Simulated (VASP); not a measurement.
# Zr3Cu (Pm-3m) in VASP: single point with LDA

Aim: the single point of Zr3Cu with LDA.

Everything below comes from runs of VASP 6.6.1. Logs are shortened: lines on timing, memory, paths and dates and some standing lists are left out, and cuts for length are marked.

**1. The cell of the first run**

Symmetry: Pm-3m, No. 221, cubic system. The conventional cell has a = 4.212 Å, b = 4.212 Å, c = 4.212 Å, α = 90.00°, β = 90.00°, γ = 90.00°. Zr (site symmetry 4/mmm) has 8 Zr at 2.98 Å and 4 Cu at 2.98 Å within 3.9 Å. Cu (site symmetry m-3m) has 12 Zr at 2.98 Å within 3.9 Å.

**2. Single point, LDA**

INCAR reads:

```
PREC = Accurate ; ENCUT = 600
EDIFF = 1E-6 ; ISMEAR = 1
SIGMA = 0.1 ; LREAL = False
LASPH = True ; NELM = 120
ALGO = Normal ; ISIF = 2
LWAVE = False ; LCHARG = False
GGA = CA ; NBANDS = 32
GGA_COMPAT = False
```

KPOINTS reads:

```
regular mesh
0
Gamma
  4 4 4
```

POSCAR reads:

```
Zr3Cu
1.0
    4.2122117198      0.0000000000      0.0000000000
    0.0000000000      4.2122117198      0.0000000000
    0.0000000000      0.0000000000      4.2122117198
Zr Cu
3 1
Direct
    0.5000000000      0.5000000000      0.0000000000
    0.0000000000      0.5000000000      0.5000000000
    0.5000000000      0.0000000000      0.5000000000
    0.0000000000      0.0000000000      0.0000000000
```

Potentials or basis: VASP PAW LDA potentials, release 64 (Zr_sv, Cu).

Command:

```sh
> cat potpaw_LDA.64/Zr_sv/POTCAR potpaw_LDA.64/Cu/POTCAR > POTCAR
> mpirun -np 1 vasp_std > vasp.out
```

OUTCAR:

```text
PREC = Accurate
   ENCUT = 600
   EDIFF = 1E-6
   ISMEAR = 1
   LREAL = False
   LASPH = True
   NELM = 120
   ISIF = 2
   GGA = CA

 ion  position               nearest neighbor table
   1  0.500  0.500  0.000-   2 2.98   3 2.98   4 2.98   2 2.98   3 2.98   3 2.98   4 2.98   3 2.98
                             2 2.98   4 2.98   2 2.98   4 2.98
   2  0.000  0.500  0.500-   1 2.98   3 2.98   4 2.98   1 2.98   4 2.98   3 2.98   4 2.98   4 2.98
                             1 2.98   3 2.98   1 2.98   3 2.98
   3  0.500  0.000  0.500-   1 2.98   2 2.98   4 2.98   1 2.98   4 2.98   1 2.98   2 2.98   1 2.98
                             2 2.98   4 2.98   4 2.98   2 2.98
   4  0.000  0.000  0.000-   1 2.98   2 2.98   3 2.98   2 2.98   3 2.98   1 2.98   2 2.98   2 2.98
                             1 2.98   3 2.98   3 2.98   1 2.98

  LATTYP: Found a simple cubic cell.
 ALAT       =     4.2122117198

  Lattice vectors:

 A1 = (   4.2122117198,   0.0000000000,   0.0000000000)
 A2 = (   0.0000000000,   4.2122117198,   0.0000000000)
 A3 = (   0.0000000000,   0.0000000000,   4.2122117198)

Analysis of symmetry for initial positions (statically):
=====================================================================
 Subroutine PRICEL returns:
 Original cell was already a primitive cell.

 Routine SETGRP: Setting up the symmetry group for a
 simple cubic supercell.

 Subroutine GETGRP returns: Found 48 space group operations
 (whereof 48 operations were pure point group operations)
 out of a pool of 48 trial point group operations.

The static configuration has the point symmetry O_h .

Analysis of symmetry for dynamics (positions and initial velocities):
=====================================================================
 Subroutine PRICEL returns:
 Original cell was already a primitive cell.

 Routine SETGRP: Setting up the symmetry group for a
 simple cubic supercell.

 Subroutine GETGRP returns: Found 48 space group operations
 (whereof 48 operations were pure point group operations)
 out of a pool of 48 trial point group operations.

The dynamic configuration has the point symmetry O_h .

 Subroutine INISYM returns: Found 48 space group operations
 (whereof 48 operations are pure point group operations),
 and found     1 'primitive' translations

----------------------------------------------------------------------------------------

                                     Primitive cell

  volume of cell :      74.7361

  direct lattice vectors                    reciprocal lattice vectors
     4.212211720  0.000000000  0.000000000     0.237404971  0.000000000  0.000000000
     0.000000000  4.212211720  0.000000000     0.000000000  0.237404971  0.000000000
     0.000000000  0.000000000  4.212211720     0.000000000  0.000000000  0.237404971

  length of vectors
     4.212211720  4.212211720  4.212211720     0.237404971  0.237404971  0.237404971

  position of ions in fractional coordinates (direct lattice)
     0.500000000  0.500000000  0.000000000
     0.000000000  0.500000000  0.500000000
     0.500000000  0.000000000  0.500000000
     0.000000000  0.000000000  0.000000000

  ion indices of the primitive-cell ions
   primitive index   ion index
                 1           1
                 2           2
                 3           3
                 4           4

----------------------------------------------------------------------------------------

 KPOINTS: regular mesh

Automatic generation of k-mesh.
 Grid dimensions read from file:
 generate k-points for:    4    4    4

 Generating k-lattice:

  Cartesian coordinates                     Fractional coordinates (reciprocal lattice)
     0.059351243  0.000000000  0.000000000     0.250000000  0.000000000  0.000000000
     0.000000000  0.059351243  0.000000000     0.000000000  0.250000000  0.000000000
     0.000000000  0.000000000  0.059351243     0.000000000  0.000000000  0.250000000

  Length of vectors
     0.059351243  0.059351243  0.059351243

  Shift w.r.t. Gamma in fractional coordinates (k-lattice)
     0.000000000  0.000000000  0.000000000

 Subroutine IBZKPT returns following result:
 ===========================================

 Found     10 irreducible k-points:

 Following reciprocal coordinates:
            Coordinates               Weight
  0.000000  0.000000  0.000000      1.000000
  0.250000  0.000000  0.000000      6.000000
  0.500000  0.000000  0.000000      3.000000
  0.250000  0.250000  0.000000     12.000000
  0.500000  0.250000  0.000000     12.000000
  0.500000  0.500000  0.000000      3.000000
  0.250000  0.250000  0.250000      8.000000
  0.500000  0.250000  0.250000     12.000000
  0.500000  0.500000  0.250000      6.000000
  0.500000  0.500000  0.500000      1.000000
   k-points           NKPTS =     10   k-points in BZ     NKDIM =     10   number of bands    NBANDS=     32
   number of dos      NEDOS =    301   number of ions     NIONS =      4
   total plane-waves  NPLWV =  46656
   dimension x,y,z NGX =    36 NGY =   36 NGZ =   36
   dimension x,y,z NGXF=    72 NGYF=   72 NGZF=   72
   ions per type =               3   1
   NGX,Y,Z   is equivalent  to a cutoff of  14.21, 14.21, 14.21 a.u.
   NGXF,Y,Z  is equivalent  to a cutoff of  28.42, 28.42, 28.42 a.u.
 SYSTEM =  unknown system
   PREC   = accura    normal or accurate (medium, high low for compatibility)
   ISTART =      0    job   : 0-new  1-cont  2-samecut
   ICHARG =      2    charge: 1-file 2-atom 10-const
   ISPIN  =      1    spin polarized calculation?
   LNONCOLLINEAR =      F non collinear calculations
   LSORBIT =      F    spin-orbit coupling
   LASPH  =      T    aspherical Exc in radial PAW
   ENCUT  =  600.0 eV  44.10 Ry    6.64 a.u.   8.41  8.41  8.41*2*pi/ulx,y,z
   NELM   =    120;   NELMIN=  2; NELMDL= -5     # of ELM steps
   EDIFF  = 0.1E-05   stopping-criterion for ELM
   LREAL  =      F    real-space projection
   EDIFFG = 0.1E-04   stopping-criterion for IOM
   NSW    =      0    number of steps for IOM
   IBRION =     -1    ionic relax: 0-MD 1-quasi-New 2-CG
   NFREE  =      0    steps in history (QN), initial steepest desc. (CG)
   ISIF   =      2    stress and relaxation
   ISYM   =      2    0-nonsym 1-usesym 2-fastsym
   POTIM  = 0.5000    time-step for ionic-motion
   TEBEG  =    0.0;   TEEND  =   0.0 temperature during run
   PSTRESS=    0.0 pullay stress
   NELECT =      47.0000    total number of electrons
   NUPDOWN=      -1.0000    fix difference up-down
   EMIN   =  10.00;   EMAX   =-10.00  energy-range for DOS
   EFERMI =   0.00;   METHOD = LEGACY
   ISMEAR =     1;   SIGMA  =   0.10  broadening in eV -4-tet -1-fermi 0-gaus
   EFERMI_NEDOS =   21; number of points for ismear=-14 and -15
   IALGO  =     38    algorithm
   IMIX   =      4    mixing-type and parameters
     AMIX     =   0.40;   BMIX     =  1.00
     AMIX_MAG =   1.60;   BMIX_MAG =  1.00
  volume/ion in A,a.u.               =      18.68       126.09
  Fermi-wavevector in a.u.,A,eV,Ry     =   1.402590  2.650510 26.766162  1.967257
  Thomas-Fermi vector in A             =   2.525336
   LORBIT       =      0    0 simple, 1 ext, 2 COOP (PROOUT), +10 PAW based schemes
   GGA     = CA    functional components
   LHFCALC =     F    Hartree Fock is set to
   AEXX    =    0.0000 exact exchange contribution
   IVDW    =     0    specifies the selected vdW correction
   LEPSILON=     F    determine dielectric tensor
   LRPA    =     F    only Hartree local field effects (RPA)
 non-spin polarized calculation
 Methfessel and Paxton  Order N= 1 SIGMA  =   0.10
  energy-cutoff  :      600.00
  volume of cell :       74.74
 maximum number of plane-waves:      2517
 NGX is ok and might be reduce to    36

 number of electron      47.0000006 magnetization

 Free energy of the ion-electron system (eV)
  ---------------------------------------------------
  ext. energy  EPLUGINS =         0.00000000
  ---------------------------------------------------
  free energy    TOTEN  =       -32.41247098 eV

  energy without entropy =      -32.40931469  energy(sigma->0) =      -32.41141888

 E-fermi :   9.3253     XC(G=0): -11.9801

 val. band max:        9.3250630287   @ k =   0.5000   0.2500   0.2500
 cond. band min:       9.3448524437   @ k =   0.5000   0.2500   0.2500
 fundamental gap:      0.0197894150
 Fermi energy:         9.3252662081

 k-point     1 :       0.0000    0.0000    0.0000
  band No.  band energies     occupation
      1     -38.8777      2.00000
      2     -38.5397      2.00000
      3     -38.5397      2.00000
      4     -17.5755      2.00000
      5     -17.5755      2.00000
      6     -17.5755      2.00000
[... 24 lines left out ...]
     31      14.4663      0.00000
     32      14.4663      0.00000

 k-point     2 :       0.2500    0.0000    0.0000
  band No.  band energies     occupation
      1     -38.8352      2.00000
      2     -38.5832      2.00000
      3     -38.5390      2.00000
      4     -17.4809      2.00000
      5     -17.4809      2.00000
      6     -17.4238      2.00000
[... 24 lines left out ...]
     31      13.4724      0.00000
     32      14.2560      0.00000

 k-point     3 :       0.5000    0.0000    0.0000
  band No.  band energies     occupation
      1     -38.7660      2.00000
      2     -38.6534      2.00000
      3     -38.5383      2.00000
      4     -17.3504      2.00000
      5     -17.3504      2.00000
      6     -17.0596      2.00000
[... 24 lines left out ...]
     31      12.3686      0.00000
     32      12.6420      0.00000

 k-point     4 :       0.2500    0.2500    0.0000
  band No.  band energies     occupation
      1     -38.7972      2.00000
      2     -38.5960      2.00000
      3     -38.5637      2.00000
      4     -17.5502      2.00000
      5     -17.3799      2.00000
      6     -17.1938      2.00000
[... 164 lines left out ...]
     31      13.1157      0.00000
     32      13.2972      0.00000

 k-point     9 :       0.5000    0.5000    0.2500
  band No.  band energies     occupation
      1     -38.6510      2.00000
      2     -38.6506      2.00000
      3     -38.6506      2.00000
      4     -17.8403      2.00000
      5     -17.4668      2.00000
      6     -17.3035      2.00000
[... 24 lines left out ...]
     31      12.9246      0.00000
     32      13.5570      0.00000

 k-point    10 :       0.5000    0.5000    0.5000
  band No.  band energies     occupation
      1     -38.6497      2.00000
      2     -38.6497      2.00000
      3     -38.6497      2.00000
      4     -18.0358      2.00000
      5     -17.4620      2.00000
      6     -17.4620      2.00000
[... 24 lines left out ...]
     31      12.2999      0.00000
     32      13.5570      0.00000

------------------------ aborting loop because EDIFF is reached ----------------------------------------

  FORCE on cell =-STRESS in cart. coord.  units (eV):
  Direction    XX          YY          ZZ          XY          YZ          ZX
  --------------------------------------------------------------------------------------
  -------------------------------------------------------------------------------------
  Total        0.1643816      0.1643816      0.1643816     -0.0000000     -0.0000000      0.0000000
  in kB        3.5239787      3.5239787      3.5239787     -0.0000000     -0.0000000      0.0000000
  external PRESSURE =       3.5239787 kB  Pullay stress =       0.0000000 kB

 VOLUME and BASIS-vectors are now :
 -----------------------------------------------------------------------------
  energy-cutoff  :      600.00
  volume of cell :       74.74
      direct lattice vectors                 reciprocal lattice vectors
     4.212211720  0.000000000  0.000000000     0.237404971  0.000000000  0.000000000
     0.000000000  4.212211720  0.000000000     0.000000000  0.237404971  0.000000000
     0.000000000  0.000000000  4.212211720     0.000000000  0.000000000  0.237404971

 POSITION                                       TOTAL-FORCE (eV/Angst)
 -----------------------------------------------------------------------------------
      2.10611      2.10611      0.00000         0.000000      0.000000      0.000000
      0.00000      2.10611      2.10611         0.000000      0.000000      0.000000
      2.10611      0.00000      2.10611         0.000000      0.000000      0.000000
      0.00000      0.00000      0.00000         0.000000      0.000000      0.000000
 -----------------------------------------------------------------------------------
    total drift:                                0.000000      0.000000      0.000000

  FREE ENERGIE OF THE ION-ELECTRON SYSTEM (eV)
  ---------------------------------------------------
  free  energy   TOTEN  =       -32.4124709832 eV

  energy  without entropy=      -32.4093146885  energy(sigma->0) =      -32.41141888
```

Wall time 88 s (1 thread of Intel Xeon 8481C, shared host); peak memory 0.18 GiB.

Results:

| Property | Result |
| --- | --- |
| Free energy | -32.4125 eV |
| Pressure | 0.4 GPa |
| Band gap on the k mesh | zero (an odd number of electrons rules out a gap without spin polarisation) |

Levels at points of the mesh, in eV from the Fermi level:
```tsv
k point	band 20	band 21	band 22	band 23	band 24	band 25	band 26	band 27	band 28	band 29
(0.00, 0.00, 0.00)	-1.14	-1.14	-1.14	-0.55	-0.55	3.07	3.07	3.07	3.37	3.37
(0.50, 0.00, 0.00)	-2.44	-1.27	-0.83	-0.83	0.79	1.18	1.18	1.59	2.10	2.43
(0.50, 0.50, 0.00)	-2.09	-1.28	-0.79	-0.38	-0.38	-0.25	1.35	1.35	2.41	2.41
(0.50, 0.50, 0.50)	-1.52	-1.52	0.91	0.91	0.91	0.98	0.98	0.98	2.37	2.97
```

Caveat: the k points lie up to 0.37 Å⁻¹ apart, too coarse for converged energies and pressures of a metal.
